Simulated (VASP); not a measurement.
A run of VASP 6.6.1:

File INCAR:

```
SYSTEM = BaTeH6
  ALGO = Normal
  EDIFF = 1E-7
  ENCUT = 520
  GGA = PS
  ISIF = 2
  ISMEAR = -1
  LASPH = .TRUE.
  LCHARG = .FALSE.
  LREAL = .FALSE.
  LWAVE = .FALSE.
  NBANDS = 21
  NELM = 80
  PREC = Accurate
  SIGMA = 0.05
```

Contents of KPOINTS:

```
k-points
0
G
  4 4 4
  0 0 0
```

POSCAR

```
BaTeH6
1.0
   -0.0048735228      4.4980980912      4.4975310137
    4.5118032478     -0.0188921196      4.5117863862
    4.5183577534      4.5186470112     -0.0256369954
Ba Te H
1 1 6
Direct
    0.5023828896      0.4987253232      0.5027362103
    0.0024324317     -0.0012632086      0.0027071427
    0.7858347443      0.2111209995      0.2190531595
    0.2192358374      0.7866143731      0.7862313724
    0.2149541932      0.7827825462      0.2187730631
    0.7901376565      0.2148793543      0.7863424480
    0.2166188573      0.2130476837      0.7930687353
    0.7881359572      0.7841393926      0.2125757948
```

Potentials or basis: VASP PAW PBE potentials, release 64 (Ba_sv, Te, H).

The run is started by

```bash
$ cat potpaw_PBE.64/Ba_sv/POTCAR potpaw_PBE.64/Te/POTCAR potpaw_PBE.64/H/POTCAR > POTCAR
$ mpirun -np 1 vasp_std > vasp.out
```

Hardware: 1 thread of Intel(R) Xeon(R) 6975P-C (Granite Rapids), with other jobs on the host.

Problem. How long does it take, and how much memory?

Solution. It took 100 s on 1 thread of Intel(R) Xeon(R) 6975P-C (Granite Rapids), with other jobs on the host, peak memory 0.41 GiB. Counts: scf iterations 19, k points 36.
